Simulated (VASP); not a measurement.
# HfH3 (P-6m2) in VASP: single point with PBE

Aim: the single point of HfH3 with PBE.

Everything below comes from runs of VASP 6.6.1. Logs are shortened: lines on timing, memory, paths and dates and some standing lists are left out, and cuts for length are marked.

## (1) The cell of the first run

It takes space group P-6m2 (No. 187, hexagonal). The conventional cell has a = 3.920 Å, b = 3.920 Å, c = 3.599 Å, α = 90.00°, β = 90.00°, γ = 120.00°. Hf (site symmetry -6m2) has 18 H at 2.70 to 3.45 Å and 2 Hf at 3.60 Å within 3.6 Å. H (site symmetry mm2) has 2 H at 1.17 Å within 1.6 Å.

The cell was built from a structure type or drawn by symmetry, and may not be a known phase.

## (2) Single point, PBE

File INCAR:

```
PREC = Accurate
ENCUT = 520
EDIFF = 1E-6
ISMEAR = 0
SIGMA = 0.1
LREAL = F
LASPH = T
NELM = 100
ALGO = Normal
ISIF = 2
LWAVE = F
LCHARG = F
GGA = PE
NBANDS = 14
```

File KPOINTS:

```
Automatic mesh
0
Gamma
  6 6 6
```

File POSCAR:

```
HfH3
1.0
    3.9198374500      0.0000000000      0.0000000000
   -1.9599187300      3.3946788100      0.0000000000
    0.0000000000      0.0000000000      3.5990126200
Hf H
1 3
Direct
    0.0000000000      0.0000000000      0.5000000000
    0.4329089500      0.5670910500      0.0000000000
    0.4329089500      0.8658179000      0.0000000000
    0.1341821000      0.5670910500      0.0000000000
```

Potentials or basis: VASP PAW PBE potentials, release 64 (Hf_pv, H).

Command:

```sh
> cat potpaw_PBE.64/Hf_pv/POTCAR potpaw_PBE.64/H/POTCAR > POTCAR
> mpirun -np 1 vasp_std > vasp.out
```

OUTCAR:

```text
PREC = Accurate
   ENCUT = 520
   EDIFF = 1E-6
   ISMEAR = 0
   LREAL = F
   LASPH = T
   NELM = 100
   ISIF = 2
   GGA = PE

 ion  position               nearest neighbor table
   1  0.000  0.000  0.500-
   2  0.433  0.567  0.000-
   3  0.433  0.866  0.000-
   4  0.134  0.567  0.000-

  LATTYP: Found a hexagonal cell.
 ALAT       =     3.9198374500
 C/A-ratio  =     0.9181535372

  Lattice vectors:

 A1 = (   3.9198374500,   0.0000000000,   0.0000000000)
 A2 = (  -1.9599187300,   3.3946788100,   0.0000000000)
 A3 = (   0.0000000000,   0.0000000000,   3.5990126200)

Analysis of symmetry for initial positions (statically):
=====================================================================
 Subroutine PRICEL returns:
 Original cell was already a primitive cell.

 Routine SETGRP: Setting up the symmetry group for a
 hexagonal supercell.

 Subroutine GETGRP returns: Found 12 space group operations
 (whereof 12 operations were pure point group operations)
 out of a pool of 24 trial point group operations.

The static configuration has the point symmetry D_3h.

Analysis of symmetry for dynamics (positions and initial velocities):
=====================================================================
 Subroutine PRICEL returns:
 Original cell was already a primitive cell.

 Routine SETGRP: Setting up the symmetry group for a
 hexagonal supercell.

 Subroutine GETGRP returns: Found 12 space group operations
 (whereof 12 operations were pure point group operations)
 out of a pool of 24 trial point group operations.

The dynamic configuration has the point symmetry D_3h.

 Subroutine INISYM returns: Found 12 space group operations
 (whereof 12 operations are pure point group operations),
 and found     1 'primitive' translations

----------------------------------------------------------------------------------------

                                     Primitive cell

  volume of cell :      47.8906

  direct lattice vectors                    reciprocal lattice vectors
     3.919837450  0.000000000  0.000000000     0.255112620  0.147289340  0.000000000
    -1.959918730  3.394678810  0.000000000     0.000000000  0.294578679  0.000000000
     0.000000000  0.000000000  3.599012620     0.000000000  0.000000000  0.277853985

  length of vectors
     3.919837450  3.919837452  3.599012620     0.294578679  0.294578679  0.277853985

  position of ions in fractional coordinates (direct lattice)
     0.000000000  0.000000000  0.500000000
     0.432908950  0.567091050  0.000000000
     0.432908950  0.865817900  0.000000000
     0.134182100  0.567091050  0.000000000

  ion indices of the primitive-cell ions
   primitive index   ion index
                 1           1
                 2           2
                 3           3
                 4           4

----------------------------------------------------------------------------------------

 KPOINTS: Automatic mesh

Automatic generation of k-mesh.
 Grid dimensions read from file:
 generate k-points for:    6    6    6

 Generating k-lattice:

  Cartesian coordinates                     Fractional coordinates (reciprocal lattice)
     0.042518770  0.024548223  0.000000000     0.166666667  0.000000000  0.000000000
     0.000000000  0.049096447  0.000000000     0.000000000  0.166666667  0.000000000
     0.000000000  0.000000000  0.046308998     0.000000000  0.000000000  0.166666667

  Length of vectors
     0.049096447  0.049096447  0.046308998

  Shift w.r.t. Gamma in fractional coordinates (k-lattice)
     0.000000000  0.000000000  0.000000000

 Subroutine IBZKPT returns following result:
 ===========================================

 Found     28 irreducible k-points:

 Following reciprocal coordinates:
            Coordinates               Weight
  0.000000  0.000000  0.000000      1.000000
  0.166667  0.000000  0.000000      6.000000
  0.333333 -0.000000  0.000000      6.000000
  0.500000 -0.000000  0.000000      3.000000
  0.166667  0.166667  0.000000      6.000000
  0.333333  0.166667  0.000000     12.000000
[... 16 lines left out ...]
  0.166667  0.000000  0.500000      6.000000
  0.333333 -0.000000  0.500000      6.000000
 [... further k-points ...]
   k-points           NKPTS =     28   k-points in BZ     NKDIM =     28   number of bands    NBANDS=     14
   number of dos      NEDOS =    301   number of ions     NIONS =      4
   total plane-waves  NPLWV =  25200
   dimension x,y,z NGX =    30 NGY =   30 NGZ =   28
   dimension x,y,z NGXF=    60 NGYF=   60 NGZF=   56
   ions per type =               1   3
   NGX,Y,Z   is equivalent  to a cutoff of  12.72, 12.72, 12.93 a.u.
   NGXF,Y,Z  is equivalent  to a cutoff of  25.45, 25.45, 25.87 a.u.
 SYSTEM =  unknown system
   PREC   = accura    normal or accurate (medium, high low for compatibility)
   ISTART =      0    job   : 0-new  1-cont  2-samecut
   ICHARG =      2    charge: 1-file 2-atom 10-const
   ISPIN  =      1    spin polarized calculation?
   LNONCOLLINEAR =      F non collinear calculations
   LSORBIT =      F    spin-orbit coupling
   LASPH  =      T    aspherical Exc in radial PAW
   ENCUT  =  520.0 eV  38.22 Ry    6.18 a.u.   7.29  7.29  6.69*2*pi/ulx,y,z
   NELM   =    100;   NELMIN=  2; NELMDL= -5     # of ELM steps
   EDIFF  = 0.1E-05   stopping-criterion for ELM
   LREAL  =      F    real-space projection
   EDIFFG = 0.1E-04   stopping-criterion for IOM
   NSW    =      0    number of steps for IOM
   IBRION =     -1    ionic relax: 0-MD 1-quasi-New 2-CG
   NFREE  =      0    steps in history (QN), initial steepest desc. (CG)
   ISIF   =      2    stress and relaxation
   ISYM   =      2    0-nonsym 1-usesym 2-fastsym
   POTIM  = 0.5000    time-step for ionic-motion
   TEBEG  =    0.0;   TEEND  =   0.0 temperature during run
   PSTRESS=    0.0 pullay stress
   NELECT =      13.0000    total number of electrons
   NUPDOWN=      -1.0000    fix difference up-down
   EMIN   =  10.00;   EMAX   =-10.00  energy-range for DOS
   EFERMI =   0.00;   METHOD = LEGACY
   ISMEAR =     0;   SIGMA  =   0.10  broadening in eV -4-tet -1-fermi 0-gaus
   EFERMI_NEDOS =   21; number of points for ismear=-14 and -15
   IALGO  =     38    algorithm
   IMIX   =      4    mixing-type and parameters
     AMIX     =   0.40;   BMIX     =  1.00
     AMIX_MAG =   1.60;   BMIX_MAG =  1.00
  volume/ion in A,a.u.               =      11.97        80.80
  Fermi-wavevector in a.u.,A,eV,Ry     =   1.060000  2.003110 15.287509  1.123600
  Thomas-Fermi vector in A             =   2.195366
   LORBIT       =      0    0 simple, 1 ext, 2 COOP (PROOUT), +10 PAW based schemes
   GGA     = PE    functional components
   LHFCALC =     F    Hartree Fock is set to
   AEXX    =    0.0000 exact exchange contribution
   IVDW    =     0    specifies the selected vdW correction
   LEPSILON=     F    determine dielectric tensor
   LRPA    =     F    only Hartree local field effects (RPA)
 non-spin polarized calculation
 Gauss-broadening in eV      SIGMA  =   0.10
  energy-cutoff  :      520.00
  volume of cell :       47.89
 maximum number of plane-waves:      1310
 NGX is ok and might be reduce to    30
   NGX = 15   NGY = 15   NGZ = 13

 number of electron      13.0000002 magnetization

 Free energy of the ion-electron system (eV)
  ---------------------------------------------------
  ext. energy  EPLUGINS =         0.00000000
  ---------------------------------------------------
  free energy    TOTEN  =       -15.86475833 eV

  energy without entropy =      -15.85699334  energy(sigma->0) =      -15.86087583

 E-fermi :   1.8851     XC(G=0):  -9.3671

 val. band max:        1.8812138044   @ k =   0.1667   0.0000   0.5000
 cond. band min:       1.9523553735   @ k =   0.1667   0.1667   0.0000
 fundamental gap:      0.0711415692
 Fermi energy:         1.8851367977

 k-point     1 :       0.0000    0.0000    0.0000
  band No.  band energies     occupation
      1     -30.0764      2.00000
      2     -30.0764      2.00000
      3     -29.8686      2.00000
      4      -8.3180      2.00000
      5       0.9526      2.00000
      6       1.3739      2.00000
      7       1.3739      2.00000
      8       2.4210      0.00000
      9       4.6146      0.00000
     10       4.6146      0.00000
     11       6.8458      0.00000
     12       6.8458      0.00000
     13       7.8468      0.00000
     14      10.3428      0.00000

 k-point     2 :       0.1667    0.0000    0.0000
  band No.  band energies     occupation
      1     -30.0909      2.00000
      2     -30.0801      2.00000
      3     -29.8672      2.00000
      4      -8.0704      2.00000
      5       0.0902      2.00000
      6       1.3016      2.00000
      7       1.6434      1.99937
      8       3.0115      0.00000
      9       4.1065      0.00000
     10       4.5409      0.00000
     11       6.1860      0.00000
     12       6.4298      0.00000
     13       8.8080      0.00000
     14       9.8503      0.00000

 k-point     3 :       0.3333   -0.0000    0.0000
  band No.  band energies     occupation
      1     -30.1197      2.00000
      2     -30.0874      2.00000
      3     -29.8643      2.00000
      4      -7.4889      2.00000
      5      -1.3048      2.00000
      6       1.4425      2.00000
      7       2.3154      0.00000
      8       3.4445      0.00000
      9       3.5893      0.00000
     10       4.3995      0.00000
     11       5.1732      0.00000
     12       5.8718      0.00000
     13       9.7417      0.00000
     14      10.5691      0.00000
[... 324 lines left out ...]
 k-point    23 :       0.1667    0.0000    0.5000
  band No.  band energies     occupation
      1     -30.0813      2.00000
      2     -30.0711      2.00000
      3     -29.9722      2.00000
      4      -7.1986      2.00000
      5      -0.9708      2.00000
      6       1.8812      1.04424
      7       2.0863      0.00443
      8       2.5383      0.00000
      9       3.1912      0.00000
     10       4.4054      0.00000
     11       5.8324      0.00000
     12       5.8733      0.00000
     13       8.2375      0.00000
     14      11.5961      0.00000

 k-point    24 :       0.3333   -0.0000    0.5000
  band No.  band energies     occupation
      1     -30.1086      2.00000
      2     -30.0781      2.00000
      3     -29.9674      2.00000
      4      -7.0016      2.00000
      5       0.2094      2.00000
      6       0.4920      2.00000
      7       1.3989      2.00000
      8       2.3081      0.00000
      9       4.0838      0.00000
     10       4.6424      0.00000
     11       5.8993      0.00000
     12       7.0957      0.00000
     13       7.9371      0.00000
     14       8.8912      0.00000

 [... further k-points ...]

------------------------ aborting loop because EDIFF is reached ----------------------------------------

  FORCE on cell =-STRESS in cart. coord.  units (eV):
  Direction    XX          YY          ZZ          XY          YZ          ZX
  --------------------------------------------------------------------------------------
  -------------------------------------------------------------------------------------
  Total       -4.3397264     -4.3397264     -7.7408838      0.0000000      0.0000000      0.0000000
  in kB     -145.1853568   -145.1853568   -258.9709286      0.0000002      0.0000000      0.0000000
  external PRESSURE =    -183.1138807 kB  Pullay stress =       0.0000000 kB

 VOLUME and BASIS-vectors are now :
 -----------------------------------------------------------------------------
  energy-cutoff  :      520.00
  volume of cell :       47.89
      direct lattice vectors                 reciprocal lattice vectors
     3.919837450  0.000000000  0.000000000     0.255112620  0.147289340  0.000000000
    -1.959918730  3.394678810  0.000000000     0.000000000  0.294578679  0.000000000
     0.000000000  0.000000000  3.599012620     0.000000000  0.000000000  0.277853985

 POSITION                                       TOTAL-FORCE (eV/Angst)
 -----------------------------------------------------------------------------------
      0.00000      0.00000      1.79951         0.000000     -0.000000      0.000000
      0.58548      1.92509      0.00000         1.008565     -0.582295      0.000000
     -0.00000      2.93917      0.00000        -0.000000      1.164590     -0.000000
     -0.58548      1.92509      0.00000        -1.008565     -0.582295      0.000000
 -----------------------------------------------------------------------------------
    total drift:                               -0.000000      0.000000      0.000000

  FREE ENERGIE OF THE ION-ELECTRON SYSTEM (eV)
  ---------------------------------------------------
  free  energy   TOTEN  =       -15.8647583263 eV

  energy  without entropy=      -15.8569933362  energy(sigma->0) =      -15.86087583
```

Wall time 30 s (1 thread of Intel Xeon 8259CL, shared host); peak memory 0.17 GiB.

Results:

| Property | Result |
| --- | --- |
| Free energy | -15.8648 eV |
| Pressure | -18.3 GPa |
| Largest force | 1.165 eV/Å |
| Band gap on the k mesh | zero (an odd number of electrons rules out a gap without spin polarisation) |

Forces in eV/Å, atoms in the order of the input:
```
Hf   0.000  0.000  0.000
H    1.009 -0.582  0.000
H    0.000  1.165  0.000
H   -1.009 -0.582  0.000
```

Caveat: the cell stands under tension; spin-orbit coupling is left out, which moves the levels of the heavy elements; forces of over 1 eV/Å act on the atoms, so gaps and moduli don't describe the material at rest.
